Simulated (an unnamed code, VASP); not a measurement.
Two plane-wave programs on Ga3Se

Contents of INCAR:

```
SYSTEM = Ga3Se
PREC     = Accurate       ! precision mode
ENCUT    = 500            ! plane-wave cutoff, eV
EDIFF    = 1E-6           ! SCF threshold, eV
ISMEAR   = -1             ! smearing method
SIGMA    = 0.1            ! smearing width, eV
LREAL    = .False.        ! projectors in reciprocal space
LASPH    = .True.         ! aspherical terms in the spheres
NELM     = 120            ! most SCF steps
ALGO     = Normal         ! electronic algorithm
ISIF     = 2              ! what is computed and relaxed
LWAVE    = .False.        ! write WAVECAR
LCHARG   = .False.        ! write CHGCAR
GGA      = PE             ! functional
IVDW     = 12             ! dispersion correction
NBANDS   = 30             ! bands
GGA_COMPAT= .False.
```

File KPOINTS:

```
regular mesh
0
Gamma
  4 4 4
  0 0 0
```

The input POSCAR:

```
Ga3Se
1.0
    4.3413100000      0.0021800000      0.0006200000
    0.0021800000      4.4800900000     -0.0006700000
    0.0006200000     -0.0006700000      4.3779600000
Ga Se
3 1
Direct
    0.0008500000      0.5021400000      0.4971400000
    0.5029822418     -0.0038941972      0.5061293165
    0.5008500000      0.4974000000      0.0063700000
    0.9934600000      0.0000500000      0.9935300000
```

Input for the unnamed code:

```yaml
crystal:
  lattice:
    - [4.34131, 0.00218, 0.00062]
    - [0.00218, 4.48009, -0.00067]
    - [0.00062, -0.00067, 4.37796]
  atoms:
    - { symbol: Ga, position: [0.00085, 0.50214, 0.49714] }
    - { symbol: Ga, position: [0.502982241805752, -0.0038941972248530063, 0.5061293164848331] }
    - { symbol: Ga, position: [0.50085, 0.4974, 0.00637] }
    - { symbol: Se, position: [0.99346, 5.0e-05, 0.99353] }
basis:
  ecutwfc: 540.0
  xc_grid: 2
kpoints:
  mp_grid:
    grid: [4, 4, 4]
hamiltonian:
  xc: pbe
  dispersion: d3bj
scf:
  convergence:
    dr2_threshold: 1.0e-09
  occupations:
    method: fermi_dirac
    width: 0.1
output:
  forces: true
  stress: true
```

Alike in both runs: task single point; functional PBE; dispersion D3(BJ); k mesh 4 × 4 × 4; occupations fermi-dirac, width 0.1 eV; no spin polarisation.

```csv
,VASP,unnamed code
version,VASP 6.6.1,unnamed code
potentials or method,"VASP PAW PBE potentials, release 64 (Ga_d, Se), cutoff 500 eV","plane waves, PAW"
valence electrons in the cell,45,55
```

```tsv
	VASP	unnamed code	unnamed code less VASP
pressure (GPa)	-1.6	-1.6	-0.04
traceless stress, the component that is largest in VASP (GPa)	0.05	0.05	0.000
rms of the force components (eV/Å)	0.020	0.019	-0.0005
```

Atom by atom the forces differ by 0.001 eV/Å (rms over components). VASP's potentials hold 45 valence electrons a cell and the unnamed code's 55, so a difference there can come from the potentials and not from the codes. The unnamed code's warnings: stress scf threshold loose.

The k mesh is coarse, so the values compare programs but aren't converged.
